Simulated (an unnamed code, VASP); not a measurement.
One calculation of GaN, two programs

Contents of INCAR:

```
SYSTEM = GaN
PREC = Accurate ; ENCUT = 520
EDIFF = 1E-7 ; ISMEAR = 0
SIGMA = 0.05 ; LREAL = Auto
LASPH = .TRUE. ; NELM = 80
ALGO = Normal ; ISIF = 2
LWAVE = .FALSE. ; LCHARG = .FALSE.
LDIPOL = .TRUE. ; IDIPOL = 3
DIPOL = 0.5 0.5 0.437 ; GGA = PE
IVDW = 12 ; NBANDS = 126
```

Contents of KPOINTS:

```
regular mesh
0
G
  3 3 1
  0 0 0
```

Contents of POSCAR:

```
GaN
1.0
    6.3931260411      0.0000000000      0.0000000000
    0.0000000000      5.2085710300      0.0000000000
    0.0000000000      0.0000000000     25.6835778214
Ga N
12 12
Direct
    0.5000000000      0.0008110332      0.3114830829
    0.0000000000      0.0008110332      0.3114830829
    0.7500000000      0.5008110332      0.3474114207
    0.2500000000      0.5008110332      0.3474114207
    0.7500000000      0.0008110332      0.4192680963
    0.2500000000      0.0008110332      0.4192680963
    0.0016920462      0.5021342832      0.4541428191
    0.4982105825      0.5018342024      0.4543099759
   -0.0061926990      0.0037779099      0.5278857470
    0.5067171003      0.0022765800      0.5280624467
    0.2480995946      0.5051998216      0.5655536917
    0.7497132670      0.4756624833      0.5523222408
    0.5000000000      0.6241889668      0.3114830829
    0.0000000000      0.6241889668      0.3114830829
    0.7500000000      0.1241889668      0.3474114207
    0.2500000000      0.1241889668      0.3474114207
    0.7500000000      0.6241889668      0.4192680963
    0.2500000000      0.6241889668      0.4192680963
    0.0011034622      0.1251452662      0.4542850084
    0.4990789118      0.1247077517      0.4543374710
    0.0020253089      0.6287066838      0.5274530724
    0.4965423210      0.6273908534      0.5277184648
    0.2508189496      0.1307822274      0.5600891113
    0.7502814197      0.1263130516      0.5617999365
```

Input for the unnamed code:

```yaml
crystal:
  lattice:
    - [6.3931260411, 0.0, 0.0]
    - [0.0, 5.20857103, 0.0]
    - [0.0, 0.0, 25.6835778214]
  atoms:
    - { symbol: Ga, position: [0.5, 0.0008110332, 0.3114830829] }
    - { symbol: Ga, position: [0.0, 0.0008110332, 0.3114830829] }
    - { symbol: "N", position: [0.5, 0.6241889668, 0.3114830829] }
    - { symbol: "N", position: [0.0, 0.6241889668, 0.3114830829] }
    - { symbol: Ga, position: [0.75, 0.5008110332, 0.3474114207] }
    - { symbol: Ga, position: [0.25, 0.5008110332, 0.3474114207] }
    - { symbol: "N", position: [0.75, 0.1241889668, 0.3474114207] }
    - { symbol: "N", position: [0.25, 0.1241889668, 0.3474114207] }
    - { symbol: Ga, position: [0.75, 0.0008110332, 0.4192680963] }
    - { symbol: Ga, position: [0.25, 0.0008110332, 0.4192680963] }
    - { symbol: "N", position: [0.75, 0.6241889668, 0.4192680963] }
    - { symbol: "N", position: [0.25, 0.6241889668, 0.4192680963] }
    - { symbol: Ga, position: [0.0016920462, 0.5021342832, 0.4541428191] }
    - { symbol: Ga, position: [0.4982105825, 0.5018342024, 0.4543099759] }
    - { symbol: "N", position: [0.0011034622, 0.1251452662, 0.4542850084] }
    - { symbol: "N", position: [0.4990789118, 0.1247077517, 0.454337471] }
    - { symbol: Ga, position: [-0.006192699, 0.0037779099, 0.527885747] }
    - { symbol: Ga, position: [0.5067171003, 0.00227658, 0.5280624467] }
    - { symbol: "N", position: [0.0020253089, 0.6287066838, 0.5274530724] }
    - { symbol: "N", position: [0.496542321, 0.6273908534, 0.5277184648] }
    - { symbol: Ga, position: [0.2480995946, 0.5051998216, 0.5655536917] }
    - { symbol: Ga, position: [0.749713267, 0.4756624833, 0.5523222408] }
    - { symbol: "N", position: [0.2508189496, 0.1307822274, 0.5600891113] }
    - { symbol: "N", position: [0.7502814197, 0.1263130516, 0.5617999365] }
basis:
  ecutwfc: 420
kpoints:
  mp_grid: { grid: [3, 3, 1] }
hamiltonian:
  xc: pbe
  dispersion: d3bj
scf:
  occupations: { method: gaussian, width: 0.05 }
output:
  forces: true
  eigenvalues: true
  write_density: true
  volumetric_format: npy
efield:
  axis: 3
  dipole_correction: true
  ramp_width: 0.04
```

Alike in both runs: task single point; functional PBE; dispersion D3(BJ); k mesh 3 × 3 × 1; occupations gaussian, width 0.05 eV; no spin polarisation.

|  | VASP | unnamed code |
| --- | --- | --- |
| version | VASP 6.6.1 | unnamed code |
| potentials or method | VASP PAW PBE potentials, release 64 (Ga_d, N) | scalar-relativistic, plane waves, PAW |
| plane-wave cutoff (eV) | 520 | 420 |
| valence electrons in the cell | 216 | 216 |

|  | VASP | unnamed code | unnamed code less VASP |
| --- | --- | --- | --- |
| gap on the k mesh at the Fermi level (eV) | 0.47 | 0.48 | +0.012 |
| least direct gap on the mesh (eV) | 0.47 | 0.48 | +0.012 |
| rms of the force components (eV/Å) | 0.727 | 0.729 | +0.0018 |

Cost of the runs:

- unnamed code: 35 s of wall time on 4 threads of an Arm Neoverse V1, started by `dft run input.yaml --threads 4 --pin off --max-ram 10240MiB --backend cpu --events-out ev --progress --plain --runs-dir out`.

Each time is that of a single run on a shared host, so it is rough. A run may also have computed things that aren't shown. The unnamed code was a development build. These times show the scale of the cost.
